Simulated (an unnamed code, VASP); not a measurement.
Si2Se: VASP beside the unnamed code

File INCAR:

```
PREC     = Accurate       # precision mode
ENCUT    = 600            # plane-wave cutoff, eV
EDIFF    = 1E-6           # SCF threshold, eV
ISMEAR   = 0              # smearing method
SIGMA    = 0.1            # smearing width, eV
LREAL    = False          # projectors in reciprocal space
LASPH    = True           # aspherical terms in the spheres
NELM     = 60             # most SCF steps
ALGO     = Normal         # electronic algorithm
ISIF     = 3              # what is computed and relaxed
LWAVE    = False          # write WAVECAR
LCHARG   = False          # write CHGCAR
GGA      = PE             # functional
IBRION   = 2              # ionic algorithm
NSW      = 100            # ionic steps
EDIFFG   = -0.01          # ionic threshold
```

KPOINTS

```
regular mesh
0
Gamma
  8 6 12
```

The input POSCAR:

```
Si2Se
1.0
    4.9684978612      0.0000000000      0.0000000000
    0.0000000000      7.1982608754      0.0000000000
    0.0000000000      0.0000000000      3.2676273362
Si Se
4 2
Direct
    0.1419556947      0.3596686154      0.0000000000
    0.8580443053      0.6403313846      0.0000000000
    0.6419556947      0.1403313846      0.5000000000
    0.3580443053      0.8596686154      0.5000000000
    0.0000000000      0.0000000000      0.0000000000
    0.5000000000      0.5000000000      0.5000000000
```

Input for the unnamed code:

```yaml
crystal:
  lattice:
    - [4.9684978612, 0.0, 0.0]
    - [0.0, 7.1982608754, 0.0]
    - [0.0, 0.0, 3.2676273362]
  atoms:
    - { symbol: Si, position: [0.1419556947, 0.3596686154, 0.0] }
    - { symbol: Si, position: [0.8580443053, 0.6403313846, 0.0] }
    - { symbol: Si, position: [0.6419556947, 0.1403313846, 0.5] }
    - { symbol: Si, position: [0.3580443053, 0.8596686154, 0.5] }
    - { symbol: Se, position: [0.0, 0.0, 0.0] }
    - { symbol: Se, position: [0.5, 0.5, 0.5] }
basis:
  ecutwfc: 420
kpoints:
  mp_grid: { grid: [8, 6, 12] }
hamiltonian:
  xc: pbe
scf:
  occupations: { method: gaussian, width: 0.1 }
output:
  forces: true
  stress: true
  eigenvalues: true
  write_density: true
  write_potential: true
  elf: true
  volumetric_format: npy
relax:
  adjacent_minimum: "off"
  f_tol: 0.01
  max_steps: 80
  cell: { stress_tol: 0.05 }
```

Change from the starting cell: species swapped into the P2Ru type (Pnnm, No. 58).

Alike in both runs: task relaxation of cell and atoms; functional PBE; k mesh 8 × 6 × 12; occupations gaussian, width 0.1 eV; no spin polarisation.

```csv
,VASP,unnamed code
version,VASP 6.6.1,unnamed code
potentials or method,"VASP PAW PBE potentials, release 64 (Si, Se)","scalar-relativistic, plane waves, PAW"
plane-wave cutoff (eV),600,420
valence electrons in the cell,28,48
```

|  | VASP | unnamed code | unnamed code less VASP |
| --- | --- | --- | --- |
| gap on the k mesh at the Fermi level, each at its own relaxed structure (eV) | none | none | - |
| relaxed volume (Å³/atom) | 19.41 | 19.41 | -0.006 |
| relaxed length of the cell vector where the two differ most in proportion (Å) | 4.944 | 4.946 | +0.0016 |

A gap of «none» marks a metal or a gap that the smearing closes. VASP's potentials hold 28 valence electrons a cell and the unnamed code's 48, so a difference there can come from the potentials and not from the codes.

Time and hardware:

|  | VASP | unnamed code |
| --- | --- | --- |
| wall time | not given | 71 s |
| run on | 1 core | 1 thread |
| processor | Intel Xeon 6975P-C (Granite Rapids) | Intel Xeon 6975P-C (Granite Rapids) |
| launch command | `mpirun -np 1 vasp_std > vasp.out` | `dft run input.yaml --threads 1 --pin off --max-ram 2560MiB --backend cpu --events-out ev --progress --plain --runs-dir out` |

Each run was timed once on a shared host, so it is rough. The unnamed code's time covers its whole relaxation, of 5 steps. The unnamed code was a development build. These times show the scale of the cost.
